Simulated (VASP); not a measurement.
# SiO2 in VASP: notebook, part 2 of 3

VASP 6.6.1.

### 3 Single point, PBE+D3(BJ) (biaxial strain -0.040, then relaxed in part)

INCAR reads:

```
SYSTEM = SiO2
PREC = Accurate ; ENCUT = 520
EDIFF = 1E-6 ; ISMEAR = 0
SIGMA = 0.02 ; LREAL = .FALSE.
LASPH = .TRUE. ; NELM = 120
ALGO = Normal ; ISIF = 2
LWAVE = .FALSE. ; LCHARG = .FALSE.
LDIPOL = .TRUE. ; IDIPOL = 3
DIPOL = 0.5 0.5 0.500 ; GGA = PE
IVDW = 12 ; NBANDS = 15
GGA_COMPAT = .FALSE. ; NELMDL = -8
```

KPOINTS reads:

```
Automatic mesh
0
G
  12 12 1
  0 0 0
```

POSCAR reads:

```
SiO2
1.0
    2.5103862871      0.0000000000      0.0000000000
   -1.2551931435      2.1740582979      0.0000000000
    0.0000000000      0.0000000000     32.0000000000
Si O
1 2
Direct
    0.0000000000      0.0000000000      0.5000000000
    0.3333333333      0.6666666667      0.5339454683
    0.3333333333      0.6666666667      0.4660545317
```

Potentials or basis: VASP PAW PBE potentials, release 64 (Si, O).

Run with:

```sh
$ cat potpaw_PBE.64/Si/POTCAR potpaw_PBE.64/O/POTCAR > POTCAR
$ mpirun -np 1 vasp_std > vasp.out
```

OUTCAR:

```text
SYSTEM = SiO2
   PREC = Accurate
   ENCUT = 520
   EDIFF = 1E-6
   ISMEAR = 0
   LREAL = .FALSE.
   LASPH = .TRUE.
   NELM = 120
   ISIF = 2
   GGA = PE
   IVDW = 12
   NELMDL = -8
 IVDW          = 12

 ion  position               nearest neighbor table
   1  0.000  0.000  0.500-   2 1.81   3 1.81   2 1.81   3 1.81   2 1.81   3 1.81
   2  0.333  0.667  0.534-   1 1.81   1 1.81   1 1.81
   3  0.333  0.667  0.466-   1 1.81   1 1.81   1 1.81

  LATTYP: Found a hexagonal cell.
 ALAT       =     2.5103862871
 C/A-ratio  =    12.7470422239

  Lattice vectors:

 A1 = (   2.5103862871,   0.0000000000,   0.0000000000)
 A2 = (  -1.2551931435,   2.1740582979,   0.0000000000)
 A3 = (   0.0000000000,   0.0000000000,  32.0000000000)

Analysis of symmetry for initial positions (statically):
=====================================================================
 Subroutine PRICEL returns:
 Original cell was already a primitive cell.

 Routine SETGRP: Setting up the symmetry group for a
 hexagonal supercell.

 Subroutine GETGRP returns: Found 12 space group operations
 (whereof 12 operations were pure point group operations)
 out of a pool of 24 trial point group operations.

The static configuration has the point symmetry D_3h.

Analysis of symmetry for dynamics (positions and initial velocities):
=====================================================================
 Subroutine PRICEL returns:
 Original cell was already a primitive cell.

 Routine SETGRP: Setting up the symmetry group for a
 hexagonal supercell.

 Subroutine GETGRP returns: Found 12 space group operations
 (whereof 12 operations were pure point group operations)
 out of a pool of 24 trial point group operations.

The dynamic configuration has the point symmetry D_3h.

 Subroutine INISYM returns: Found 12 space group operations
 (whereof 12 operations are pure point group operations),
 and found     1 'primitive' translations

----------------------------------------------------------------------------------------

                                     Primitive cell

  volume of cell :     174.6472

  direct lattice vectors                    reciprocal lattice vectors
     2.510386287  0.000000000  0.000000000     0.398345069  0.229984633  0.000000000
    -1.255193144  2.174058298  0.000000000     0.000000000  0.459969266  0.000000000
     0.000000000  0.000000000 32.000000000     0.000000000  0.000000000  0.031250000

  length of vectors
     2.510386287  2.510386287 32.000000000     0.459969266  0.459969266  0.031250000

  position of ions in fractional coordinates (direct lattice)
     0.000000000  0.000000000  0.500000000
     0.333333333  0.666666667  0.533945468
     0.333333333  0.666666667  0.466054532

  ion indices of the primitive-cell ions
   primitive index   ion index
                 1           1
                 2           2
                 3           3

----------------------------------------------------------------------------------------

 KPOINTS: Automatic mesh

Automatic generation of k-mesh.
 Grid dimensions read from file:
 generate k-points for:   12   12    1

 Generating k-lattice:

  Cartesian coordinates                     Fractional coordinates (reciprocal lattice)
[... 46 lines left out ...]
   ISTART =      0    job   : 0-new  1-cont  2-samecut
   ICHARG =      2    charge: 1-file 2-atom 10-const
   ISPIN  =      1    spin polarized calculation?
   LNONCOLLINEAR =      F non collinear calculations
   LSORBIT =      F    spin-orbit coupling
   LASPH  =      T    aspherical Exc in radial PAW
   ENCUT  =  520.0 eV  38.22 Ry    6.18 a.u.   4.67  4.67 59.50*2*pi/ulx,y,z
   NELM   =    120;   NELMIN=  2; NELMDL= -8     # of ELM steps
   EDIFF  = 0.1E-05   stopping-criterion for ELM
   LREAL  =      F    real-space projection
   EDIFFG = 0.1E-04   stopping-criterion for IOM
   NSW    =      0    number of steps for IOM
   IBRION =     -1    ionic relax: 0-MD 1-quasi-New 2-CG
   NFREE  =      0    steps in history (QN), initial steepest desc. (CG)
   ISIF   =      2    stress and relaxation
   ISYM   =      2    0-nonsym 1-usesym 2-fastsym
   POTIM  = 0.5000    time-step for ionic-motion
   TEBEG  =    0.0;   TEEND  =   0.0 temperature during run
   PSTRESS=    0.0 pullay stress
   NELECT =      16.0000    total number of electrons
   NUPDOWN=      -1.0000    fix difference up-down
   EMIN   =  10.00;   EMAX   =-10.00  energy-range for DOS
   EFERMI =   0.00;   METHOD = LEGACY
   ISMEAR =     0;   SIGMA  =   0.02  broadening in eV -4-tet -1-fermi 0-gaus
   EFERMI_NEDOS =   21; number of points for ismear=-14 and -15
   IALGO  =     38    algorithm
   IMIX   =      4    mixing-type and parameters
     AMIX     =   0.40;   BMIX     =  1.00
     AMIX_MAG =   1.60;   BMIX_MAG =  1.00
  volume/ion in A,a.u.               =      58.22       392.86
  Fermi-wavevector in a.u.,A,eV,Ry     =   0.738008  1.394632  7.410487  0.544655
  Thomas-Fermi vector in A             =   1.831827
   LORBIT       =      0    0 simple, 1 ext, 2 COOP (PROOUT), +10 PAW based schemes
   GGA     = PE    functional components
   LHFCALC =     F    Hartree Fock is set to
   AEXX    =    0.0000 exact exchange contribution
   IVDW    =    12    specifies the selected vdW correction
   LEPSILON=     F    determine dielectric tensor
   LRPA    =     F    only Hartree local field effects (RPA)
 non-spin polarized calculation
 Gauss-broadening in eV      SIGMA  =   0.02
  energy-cutoff  :      520.00
  volume of cell :      174.65
 maximum number of plane-waves:      4731
 NGX is ok and might be reduce to    20
   NGX =  9   NGY =  9   NGZ =119

 dipolmoment           0.000000      0.000000      0.000000 electrons x Angstroem

 number of electron      15.9999999 magnetization

 dipolmoment           0.000000      0.000000     -0.000000 electrons x Angstroem

 Free energy of the ion-electron system (eV)
  ---------------------------------------------------
  ext. energy  EPLUGINS =         0.00000000
  ---------------------------------------------------
  free energy    TOTEN  =       -20.22598472 eV

  energy without entropy =      -20.22598472  energy(sigma->0) =      -20.22598472

 E-fermi :  -6.6705     XC(G=0):  -2.0025

 val. band max:       -6.7633136742   @ k =   0.3333   0.3333   0.0000
 cond. band min:      -2.5984487407   @ k =   0.5000  -0.0000   0.0000
 fundamental gap:      4.1648649335
 Fermi energy:        -6.6704521910

 k-point     1 :       0.0000    0.0000    0.0000
  band No.  band energies     occupation
      1     -29.1270      2.00000
      2     -25.7074      2.00000
      3     -13.5897      2.00000
      4      -8.3656      2.00000
      5      -8.3656      2.00000
      6      -8.1971      2.00000
      7      -7.0296      2.00000
      8      -7.0296      2.00000
      9      -2.3061      0.00000
     10       1.8529      0.00000
     11       1.9117      0.00000
     12       2.2223      0.00000
     13       2.4193      0.00000
     14       2.8323      0.00000
[... 311 lines left out ...]
      2     -23.3478      2.00000
      3     -14.7155      2.00000
      4     -14.6176      2.00000
      5     -11.8850      2.00000
      6     -11.1504      2.00000
      7     -10.8067      2.00000
      8      -6.7633      2.00000
      9      -1.1045      0.00000
     10       2.1806      0.00000
     11       7.9243      0.00000
     12       8.7278      0.00000
     13       9.5052      0.00000
     14      10.3159      0.00000
     15      11.0038      0.00000

------------------------ aborting loop because EDIFF is reached ----------------------------------------

 vacuum level on the upper side and lower side of the slab       (xc-potential included)        -0.012        -0.012

 Edisp (eV)   -0.43966

 E8    (eV) :    -0.1616

  FORCE on cell =-STRESS in cart. coord.  units (eV):
  Direction    XX          YY          ZZ          XY          YZ          ZX
  --------------------------------------------------------------------------------------
  -------------------------------------------------------------------------------------
  Total       5.55379     5.55379     0.05114     0.00000     0.00000    -0.00000
  in kB      50.94927    50.94927     0.46916     0.00000     0.00000    -0.00000
  external pressure =       34.12 kB  Pullay stress =        0.00 kB

 VOLUME and BASIS-vectors are now :
 -----------------------------------------------------------------------------
  energy-cutoff  :      520.00
  volume of cell :      174.65
      direct lattice vectors                 reciprocal lattice vectors
     2.510386287  0.000000000  0.000000000     0.398345069  0.229984633  0.000000000
    -1.255193144  2.174058298  0.000000000     0.000000000  0.459969266  0.000000000
     0.000000000  0.000000000 32.000000000     0.000000000  0.000000000  0.031250000

 POSITION                                       TOTAL-FORCE (eV/Angst)
 -----------------------------------------------------------------------------------
      0.00000      0.00000     16.00000         0.000000      0.000000      0.000000
     -0.00000      1.44937     17.08625        -0.000000     -0.000000      0.050117
     -0.00000      1.44937     14.91375        -0.000000     -0.000000     -0.050117
 -----------------------------------------------------------------------------------
    total drift:                                0.000000     -0.000000     -0.000000

  FREE ENERGIE OF THE ION-ELECTRON SYSTEM (eV)
  ---------------------------------------------------
  free  energy   TOTEN  =       -20.6656439153 eV

  energy  without entropy=      -20.6656439153  energy(sigma->0) =      -20.66564392

 vacuum level on the upper side and lower side of the slab         2.154         2.154
```

OSZICAR:

```text
N       E                     dE             d eps       ncg     rms          rms(c)
DAV:   1     0.139659684491E+03    0.13966E+03   -0.64043E+03   658   0.785E+02
DAV:   2    -0.775853725543E+01   -0.14742E+03   -0.12624E+03   983   0.185E+02
DAV:   3    -0.220661693990E+02   -0.14308E+02   -0.14174E+02   745   0.744E+01
[... 16 lines left out ...]
DAV:  20    -0.202259698959E+02   -0.32221E-04   -0.95253E-07   625   0.394E-03    0.987E-04
DAV:  21    -0.202259808727E+02   -0.10977E-04   -0.36467E-07   613   0.225E-03    0.291E-04
DAV:  22    -0.202259827593E+02   -0.18866E-05   -0.27223E-08   586   0.775E-04    0.149E-04
DAV:  23    -0.202259844141E+02   -0.16548E-05   -0.40072E-08   502   0.619E-04    0.101E-04
DAV:  24    -0.202259847219E+02   -0.30777E-06   -0.90627E-09   509   0.331E-04
   1 F= -.20665644E+02 E0= -.20665644E+02  d E =-.680052E-13
```

It took 2.2 min on 1 thread of Intel Xeon 8259CL, shared host; peak memory 0.31 GiB.

Results:

| Item | Value |
| --- | --- |
| Free energy | -20.6656 eV |
| Largest force | 0.050 eV/Å |
| Band gap on the k mesh | 4.16 eV (least direct gap 4.33 eV) |
| Dispersion energy per atom | -0.147 eV |

Forces on the atoms (eV/Å):
```
Si   0.000  0.000  0.000
O    0.000  0.000  0.050
O    0.000  0.000 -0.050
```

Levels at points of the mesh, in eV from the valence-band top:
| k point | band 6 | band 7 | band 8 | band 9 | band 10 | band 11 |
| --- | --- | --- | --- | --- | --- | --- |
| (0.00, 0.00, 0.00) | -1.43 | -0.27 | -0.27 | 4.46 | 8.62 | 8.68 |
| (0.50, 0.00, 0.00) | -3.22 | -1.59 | -0.16 | 4.16 | 7.88 | 12.66 |

Caveat: the cell differs from its parent crystal (biaxial strain -0.040, then relaxed in part).

### 4 Single point, PBE+D3(BJ)

This run uses another cell than the first one.

INCAR reads:

```
ALGO = Normal ; DIPOL = 0.5 0.5 0.500
EDIFF = 1E-6 ; ENCUT = 520
GGA = PE ; GGA_COMPAT = False
IDIPOL = 3 ; ISIF = 2
ISMEAR = 0 ; IVDW = 12
LASPH = True ; LCHARG = True
LDIPOL = True ; LELF = True
LREAL = False ; LVACPOTAV = True
LVHAR = True ; LWAVE = False
NBANDS = 15 ; NELM = 120
NELMDL = -8 ; PREC = Accurate
SIGMA = 0.02
```

KPOINTS reads:

```
k-points
0
Gamma
  12 12 1
```

POSCAR reads:

```
SiO2
1.0
    2.5103862871      0.0000000000      0.0000000000
   -1.2551931435      2.1740582979      0.0000000000
    0.0000000000      0.0000000000     32.0000000000
Si O
1 2
Direct
    0.0000000000      0.0000000000      0.5000000000
    0.3333333333      0.6666666667      0.5339454708
    0.3333333333      0.6666666667      0.4660545292
```

Run with:

```sh
$ cat potpaw_PBE.64/Si/POTCAR potpaw_PBE.64/O/POTCAR > POTCAR
$ mpirun -np 1 vasp_std > vasp.out
```

Wall time 2.2 min (1 thread of Intel Xeon 8259CL, shared host); peak memory 0.31 GiB.

It converged, with:

```
Free energy                            : -20.6656 eV
Largest force                          : 0.050 eV/Å
Band gap on the k mesh                 : 4.16 eV (least direct gap 4.33 eV)
Dispersion energy per atom             : -0.147 eV
Ionisation potential of the upper face : 8.93 eV
```

Forces in eV/Å, atoms in the order of the input:
```
Si   0.000  0.000  0.000
O    0.000  0.000  0.050
O    0.000  0.000 -0.050
```

Levels at points of the mesh, in eV from the valence-band top:
| k point | band 4 | band 5 | band 6 | band 7 | band 8 | band 9 | band 10 | band 11 | band 12 | band 13 |
| --- | --- | --- | --- | --- | --- | --- | --- | --- | --- | --- |
| (0.00, 0.00, 0.00) | -1.60 | -1.60 | -1.43 | -0.27 | -0.27 | 4.46 | 8.62 | 8.68 | 8.99 | 9.18 |
| (0.50, 0.00, 0.00) | -6.30 | -4.40 | -3.22 | -1.59 | -0.16 | 4.16 | 7.88 | 12.66 | 14.07 | 15.42 |

(Continued in part 3 of 3.)
